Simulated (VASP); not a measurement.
Here is a VASP 6.6.1 calculation.

Contents of INCAR:

```
PREC     = Accurate       # precision mode
ENCUT    = 400            # plane-wave cutoff, eV
EDIFF    = 1E-8           # SCF threshold, eV
ISMEAR   = -1             # smearing method
SIGMA    = 0.08           # smearing width, eV
LREAL    = F              # projectors in reciprocal space
LASPH    = T              # aspherical terms in the spheres
NELM     = 120            # most SCF steps
ALGO     = Normal         # electronic algorithm
ISIF     = 2              # what is computed and relaxed
LWAVE    = F              # write WAVECAR
LCHARG   = F              # write CHGCAR
LEFG     = T            
NBANDS   = 32             # bands
GGA_COMPAT= F
```

Contents of KPOINTS:

```
Automatic mesh
0
Gamma
  9 9 9
```

File POSCAR:

```
Ti3Ag
1.0
    4.2707400000      0.0000000000      0.0000000000
    0.0000000000      4.2707400000      0.0000000000
    0.0000000000      0.0000000000      3.9500000000
Ti Ag
3 1
Direct
    0.0000000000      0.5000000000      0.5000000000
    0.5000000000      0.0000000000      0.5000000000
    0.5000000000      0.5000000000      0.0000000000
    0.0000000000      0.0000000000      0.0000000000
```

Potentials or basis: VASP PAW LDA potentials, release 64 (Ti_sv, Ag).

Run with:

```bash
$ cat potpaw_LDA.64/Ti_sv/POTCAR potpaw_LDA.64/Ag/POTCAR > POTCAR
$ mpirun -np 1 vasp_std > vasp.out
```

Task: What does it give for the band gap on the k mesh?

Result: Zero (an odd number of electrons rules out a gap without spin polarisation).

Task: Predict the pressure.

Result: -13.6 GPa.

Stress tensor (GPa, compression positive):
```
-14.50   0.00   0.00
  0.00 -14.50   0.00
  0.00   0.00 -11.93
```

Caveat: the cell differs from its parent crystal (equal xx and yy strain of +2 %); the cell stands under tension; without QUAD_EFG the Cq values of the log hold for a quadrupole moment of 1 mb, not for the nuclei.

The VASP run behind this (4 atoms in its input) took 1.7 min on one MPI rank of Intel Xeon (Emerald Rapids). The host was shared with other jobs, which can slow a run.
